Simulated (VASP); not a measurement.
Set up this calculation in VASP 6.6.1, as the native input.

| Property | Result |
| --- | --- |
| Task | single point |
| Functional | PBE |
| Potentials or basis | VASP PAW PBE potentials, release 64 (Co, Al) |
| Cutoff | 520 eV |
| k mesh | 15 × 15 × 14 |
| Occupations | fermi-dirac, width 0.1 eV |
| Spin | no spin polarisation |
| Dipole correction | no |
| Further INCAR settings | ALGO = Normal; EDIFF = 1e-07; NBANDS = 13 |

The structure of AlCo (WC type) lies in POSCAR:

```
AlCo
1.0
    2.4149002501      0.0000000000      0.0000000000
   -1.2074501250      2.0913649642      0.0000000000
    0.0000000000      0.0000000000      3.4848358648
Co Al
1 1
Direct
    0.0000000000      0.0000000000      0.0000000000
    0.3333333333      0.6666666667      0.5000000000
```

The input as run:

INCAR

```
SYSTEM = AlCo
ALGO = Normal ; EDIFF = 1E-7
ENCUT = 520 ; GGA = PE
ISIF = 2 ; ISMEAR = -1
LASPH = .TRUE. ; LCHARG = .FALSE.
LREAL = .FALSE. ; LWAVE = .FALSE.
NBANDS = 13 ; NELM = 80
PREC = Accurate ; SIGMA = 0.1
```

KPOINTS

```
k-points
0
G
  15 15 14
  0 0 0
```

Potentials or basis: VASP PAW PBE potentials, release 64 (Co, Al).

Command:

```sh
$ cat potpaw_PBE.64/Co/POTCAR potpaw_PBE.64/Al/POTCAR > POTCAR
$ mpirun -np 1 vasp_std > vasp.out
```

It gave:

| Quantity | Value |
| --- | --- |
| Pressure | 105.6 GPa |
| Band gap on the k mesh | zero (bands 6 and 7 overlap by 2.17 eV) |

Caveat: the cell stands under pressure; the run has no spin polarisation.

Run time: 49 s on 1 thread of Intel Xeon 6455B, on a shared host, peak memory 0.17 GiB.
